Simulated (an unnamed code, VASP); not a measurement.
## Two plane-wave programs on CS2

INCAR

```
SYSTEM = CS2
PREC = Accurate
ENCUT = 520
EDIFF = 1E-6
ISMEAR = -1
SIGMA = 0.05
LREAL = .False.
LASPH = .True.
NELM = 60
ALGO = Normal
ISIF = 2
LWAVE = .False.
LCHARG = .True.
GGA = PE
LELF = .True.
LVHAR = .True.
NBANDS = 25
```

Contents of KPOINTS:

```
Automatic mesh
0
Gamma
  5 5 3
  0 0 0
```

File POSCAR:

```
CS2
1.0
    3.6093301200     -2.9643708600      0.0000000000
    3.6093301200      2.9643708600      0.0000000000
    0.0000000000      0.0000000000      9.8512570000
S C
4 2
Direct
    0.1815210000      0.8184790000      0.8868670000
    0.3184790000      0.6815210000      0.3868670000
    0.6815210000      0.3184790000      0.6131330000
    0.8184790000      0.1815210000      0.1131330000
    0.5000000000      0.5000000000      0.5000000000
    0.0000000000      0.0000000000      0.0000000000
```

The input input.yaml:

```yaml
crystal:
  lattice:
    - [3.60933012, -2.96437086, 0.0]
    - [3.60933012, 2.96437086, 0.0]
    - [0.0, 0.0, 9.851257]
  atoms:
    - { symbol: S, position: [0.181521, 0.818479, 0.886867] }
    - { symbol: S, position: [0.318479, 0.681521, 0.386867] }
    - { symbol: S, position: [0.681521, 0.318479, 0.613133] }
    - { symbol: S, position: [0.818479, 0.181521, 0.113133] }
    - { symbol: C, position: [0.5, 0.5, 0.5] }
    - { symbol: C, position: [0.0, 0.0, 0.0] }
hamiltonian:
  xc: pbe
  pseudopotentials: { kind: paw }
kpoints:
  mp_grid: { grid: [5, 5, 3] }
scf:
  occupations: { method: fermi_dirac, width: 0.05 }
output:
  forces: true
  stress: true
  eigenvalues: true
  write_density: true
  write_potential: true
  elf: true
  volumetric_format: npy
```

Alike in both runs: task single point; functional PBE; k mesh 5 × 5 × 3; occupations fermi-dirac, width 0.05 eV; no spin polarisation.

```csv
,VASP,unnamed code
version,VASP 6.6.1,unnamed code
potentials or method,"VASP PAW PBE potentials, release 64 (S, C)",unnamed-code PAW
plane-wave cutoff (eV),520,420
valence electrons in the cell,32,32
```

|  | VASP | unnamed code | unnamed code less VASP |
| --- | --- | --- | --- |
| gap on the k mesh at the Fermi level (eV) | 3.47 | 3.45 | -0.017 |
| least direct gap on the mesh (eV) | 3.47 | 3.45 | -0.017 |
| pressure (GPa) | 0.7 | 1.1 | +0.45 |
| traceless stress, the component that is largest in VASP (GPa) | -0.62 | -1.04 | -0.423 |
| rms of the force components (eV/Å) | 0.186 | 0.312 | +0.1259 |

Atom by atom the forces differ by 0.126 eV/Å (rms over components). The functional is the same, so the differences come from potentials, cutoffs and numerics.

Noted on the unnamed code's run: odd divisions of the mesh miss points on the zone boundary, where band edges often lie, so the gap on the mesh can be too wide.

How long it took:

- unnamed code: 3.7 s of wall time on 2 threads of an Arm Neoverse V1, started by `dft run input.yaml --threads 2 --pin off --max-ram 5632MiB --backend cpu --events-out ev --progress --plain --runs-dir out`.

Each time is that of a single run on a shared host, so it is rough. A time includes anything else that the run computed. The unnamed code was a development build.
